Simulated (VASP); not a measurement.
Input of a VASP 6.6.1 run:

File INCAR:

```
SYSTEM = FrBr
ALGO = Normal
EDIFF = 1E-6
ENCUT = 500
GGA = PS
GGA_COMPAT = .False.
ISIF = 2
ISMEAR = 0
LASPH = .True.
LCHARG = .False.
LREAL = .False.
LWAVE = .False.
NBANDS = 15
NELM = 120
PREC = Accurate
SIGMA = 0.05
```

Contents of KPOINTS:

```
k-points
0
Gamma
  4 4 4
  0 0 0
```

The input POSCAR:

```
FrBr
1.0
    0.0000000000      3.9519555245      3.9519555245
    3.9519555245      0.0000000000      3.9519555245
    3.9519555245      3.9519555245      0.0000000000
Fr Br
1 1
Direct
    0.5000000000      0.5000000000      0.5000000000
    0.0000000000      0.0000000000      0.0000000000
```

Potentials or basis: VASP PAW PBE potentials, release 64 (Fr_sv, Br).

Launch:

```sh
$ cat potpaw_PBE.64/Fr_sv/POTCAR potpaw_PBE.64/Br/POTCAR > POTCAR
$ mpirun -np 1 vasp_std > vasp.out
```

Problem. Predict the pressure.

Solution. -1.5 GPa.

Problem. Predict the band gap on the k mesh.

Solution. 3.51 eV.

Caveat: the PAW data sets were made with another functional, which shifts forces and pressure a little; spin-orbit coupling is left out, which moves the levels of the heavy elements.

Run time: the PBEsol single point behind this (2 atoms in its input) needed 10 s (wall time) on one MPI rank of Intel Xeon 6975P-C (Granite Rapids). The host was shared, so the time is rough.
